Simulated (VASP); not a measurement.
Write the native input for VASP 6.6.1 that does the following.

* Task: single point
* Functional: LDA
* Potentials or basis: VASP PAW LDA potentials, release 64 (Mn_pv, O)
* Cutoff: 520 eV
* k mesh: 11 × 11 × 6
* Occupations: fermi-dirac, width 0.03 eV
* Spin: collinear spin, ferromagnetic start
* Starting moments: [4.0, 0.0, 0.0] μB
* Hubbard terms: Mn d U = 5.4 eV, J = 0.9 eV
* Dipole correction: no
* LDAUTYPE: 1
* Hund's J: 0.9
* Further INCAR settings: ALGO = Normal; EDIFF = 1e-06; NBANDS = 24

The structure of MnO2 lies in POSCAR:

```
MnO2
1.0
    2.8565781804      0.0000000000      0.0000000000
   -1.4282890902      2.4738692722      0.0000000000
    0.0000000000      0.0000000000      4.6013740589
Mn O
1 2
Direct
    0.0000000000      0.0000000000      0.5000000000
    0.6666666667      0.3333333333      0.2937074300
    0.3333333333      0.6666666667      0.7062925700
```

The input as run:

INCAR

```
SYSTEM = MnO2
  PREC = Accurate
  ENCUT = 520
  EDIFF = 1E-6
  ISMEAR = -1
  SIGMA = 0.03
  LREAL = .False.
  LASPH = .True.
  NELM = 150
  ALGO = Normal
  ISIF = 2
  LWAVE = .False.
  LCHARG = .False.
  ISPIN = 2
  MAGMOM = 4 0 0
  LORBIT = 11
  LMAXMIX = 4
  LDAU = .True.
  LDAUTYPE = 1
  LDAUL = 2 -1
  LDAUU = 5.4 0
  LDAUJ = 0.9 0
  LDAUPRINT = 1
  GGA = CA
  NBANDS = 24
```

KPOINTS

```
regular mesh
0
Gamma
  11 11 6
  0 0 0
```

Potentials or basis: VASP PAW LDA potentials, release 64 (Mn_pv, O).

Run with:

```sh
$ cat potpaw_LDA.64/Mn_pv/POTCAR potpaw_LDA.64/O/POTCAR > POTCAR
$ mpirun -np 1 vasp_std > vasp.out
```

Results of the run:

```json
{
 "Pressure": "-3.5 GPa",
 "Largest force": "0.227 eV/Å",
 "Band gap on the k mesh": "2.11 eV (least direct gap 2.27 eV)",
 "Net moment": "3.00 μB per cell",
 "Site moments": "Mn +3.00; O -0.03 μB",
 "Valence electrons inside the program's atomic spheres": "Mn 11.75; O 4.98"
}
```

Caveat: the cell stands under tension; a cell with one magnetic atom can't hold antiferromagnetic order, which such compounds often take.

It took 3.7 min on 1 thread of Oxide Virtual Turin-like Processor (shared host), peak memory 0.18 GiB.
